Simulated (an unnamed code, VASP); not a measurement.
# Rb in VASP and in the unnamed code

File INCAR:

```
PREC = Accurate
ENCUT = 520
EDIFF = 1E-6
ISMEAR = 1
SIGMA = 0.05
LREAL = F
LASPH = T
NELM = 100
ALGO = Normal
ISIF = 2
LWAVE = F
LCHARG = F
LDIPOL = T
IDIPOL = 3
DIPOL = 0.5 0.5 0.500
GGA = PE
NBANDS = 66
KPAR = 4
```

KPOINTS

```
regular mesh
0
Gamma
  9 9 1
```

The input POSCAR:

```
Rb
1.0
    3.9633335086      2.8025000000      0.0000000000
   -3.9633335086      2.8025000000      0.0000000000
    0.0000000000      0.0000000000     61.5966685941
Rb
12
Direct
    0.0000000000      0.0000000000      0.1461117980
    0.5000000000      0.5000000000      0.2104551075
    0.0000000000      0.0000000000      0.2747984169
    0.5000000000      0.5000000000      0.3391417264
    0.0000000000      1.0000000000      0.4034850358
    0.5000000000      0.5000000000      0.4678283453
    0.0000000000      1.0000000000      0.5321716547
    0.5000000000      0.5000000000      0.5965149642
    0.0000000000      1.0000000000      0.6608582736
    0.5000000000      0.5000000000      0.7252015831
    0.0000000000      1.0000000000      0.7895448925
    0.5000000000      0.5000000000      0.8538882020
```

Input for the unnamed code:

```yaml
crystal:
  lattice:
    - [3.9633335086, 2.8025, 0.0]
    - [-3.9633335086, 2.8025, 0.0]
    - [0.0, 0.0, 61.5966685941]
  atoms:
    - { symbol: Rb, position: [0.0, 0.0, 0.146111798] }
    - { symbol: Rb, position: [0.5, 0.5, 0.2104551075] }
    - { symbol: Rb, position: [0.0, 0.0, 0.2747984169] }
    - { symbol: Rb, position: [0.5, 0.5, 0.3391417264] }
    - { symbol: Rb, position: [0.0, 1.0, 0.4034850358] }
    - { symbol: Rb, position: [0.5, 0.5, 0.4678283453] }
    - { symbol: Rb, position: [0.0, 1.0, 0.5321716547] }
    - { symbol: Rb, position: [0.5, 0.5, 0.5965149642] }
    - { symbol: Rb, position: [0.0, 1.0, 0.6608582736] }
    - { symbol: Rb, position: [0.5, 0.5, 0.7252015831] }
    - { symbol: Rb, position: [0.0, 1.0, 0.7895448925] }
    - { symbol: Rb, position: [0.5, 0.5, 0.853888202] }
hamiltonian:
  xc: pbe
  pseudopotentials: { kind: nc }
kpoints:
  mp_grid: { grid: [9, 9, 1] }
scf:
  occupations: { method: cold, width: 0.05 }
  convergence: { dr2_threshold: 1.0e-07 }
basis:
  ecutwfc: 900
output:
  forces: true
efield:
  axis: 3
  dipole_correction: true
  ramp_width: 0.04
```

Alike in both runs: task single point; functional PBE; k mesh 9 × 9 × 1; no spin polarisation.

|  | VASP | unnamed code |
| --- | --- | --- |
| version | VASP 6.6.1 | unnamed code |
| potentials or method | VASP PAW PBE potentials, release 64 (Rb_sv) | scalar-relativistic, plane waves |
| plane-wave cutoff (eV) | 520 | 900 |
| occupations | methfessel-paxton of order 1, width 0.05 eV | cold, width 0.05 eV |
| valence electrons in the cell | 108 | 108 |

VASP gave:

```
rms of the force components (eV/Å) : 0.004
```

Q: What did the unnamed code give for the same quantities?

A: rms of the force components (eV/Å): 0.003.

Atom by atom the forces differ by 0.000 eV/Å (rms over components).

Cost of the runs:

|  | VASP | unnamed code |
| --- | --- | --- |
| wall time | not given | 178 s |
| run on | 4 cores (one MPI rank each) | 4 threads |
| processor | Intel Xeon Platinum 8559C (Emerald Rapids) | Arm Neoverse V2 |
| launch command | `mpirun -np 4 vasp_std > vasp.out` | `dft run input.yaml --threads 4 --pin off --max-ram 12288MiB --backend cpu --events-out ev --progress --plain --runs-dir out` |

Each time is that of a single run on a host shared with other jobs, which can slow it. A run may also have computed things that aren't shown. The unnamed code was a development build.
